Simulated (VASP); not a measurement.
Write the native input for VASP 6.6.1 that does the following.

```
Task                   : single point
Functional             : PBEsol
Dispersion             : D3(BJ)
Potentials or basis    : VASP PAW PBE potentials, release 64 (W_sv, S)
Cutoff                 : 520 eV
k mesh                 : 12 × 12 × 4
Occupations            : gaussian, width 0.02 eV
Spin                   : no spin polarisation
Dipole correction      : no
Further INCAR settings : ALGO = Normal; EDIFF = 1e-06; NBANDS = 35
```

The structure of WS2 lies in POSCAR:

```
WS2
1.0
    3.1147449149      0.0000000000      0.0000000000
   -1.5573724574      2.6974482226      0.0000000000
    0.0000000000      0.0000000000     11.7733990136
W S
2 4
Direct
    0.3333333333      0.6666666667      0.7499973290
    0.6666666667      0.3333333333      0.2500026710
    0.3333333333      0.6666666667      0.1164676246
    0.6666666667      0.3333333333      0.6164625732
    0.3333333333      0.6666666667      0.3835374268
    0.6666666667      0.3333333333      0.8835323754
```

These files were run (other wordings do the same):

INCAR

```
SYSTEM = WS2
PREC     = Accurate       ! precision mode
ENCUT    = 520            ! plane-wave cutoff, eV
EDIFF    = 1E-6           ! SCF threshold, eV
ISMEAR   = 0              ! smearing method
SIGMA    = 0.02           ! smearing width, eV
LREAL    = .FALSE.        ! projectors in reciprocal space
LASPH    = .TRUE.         ! aspherical terms in the spheres
NELM     = 100            ! most SCF steps
ALGO     = Normal         ! electronic algorithm
ISIF     = 2              ! what is computed and relaxed
LWAVE    = .FALSE.        ! write WAVECAR
LCHARG   = .FALSE.        ! write CHGCAR
GGA      = PS             ! functional
IVDW     = 12             ! dispersion correction
NBANDS   = 35             ! bands
```

KPOINTS

```
regular mesh
0
G
  12 12 4
  0 0 0
```

Potentials or basis: VASP PAW PBE potentials, release 64 (W_sv, S).

Command:

```bash
$ cat potpaw_PBE.64/W_sv/POTCAR potpaw_PBE.64/S/POTCAR > POTCAR
$ mpirun -np 1 vasp_std > vasp.out
```

It gave:

| Property | Result |
| --- | --- |
| Pressure | 0.1 GPa |
| Largest force | 0.020 eV/Å |
| Band gap on the k mesh | 0.68 eV (least direct gap 1.93 eV) |
| Dispersion energy per atom | -0.416 eV |

Caveat: the PAW data sets were made with another functional, which shifts forces and pressure a little; spin-orbit coupling is left out, which moves the levels of the heavy elements.

It took 4 min on 1 thread of Intel(R) Xeon(R) 6975P-C (Granite Rapids) (shared host), peak memory 0.35 GiB.
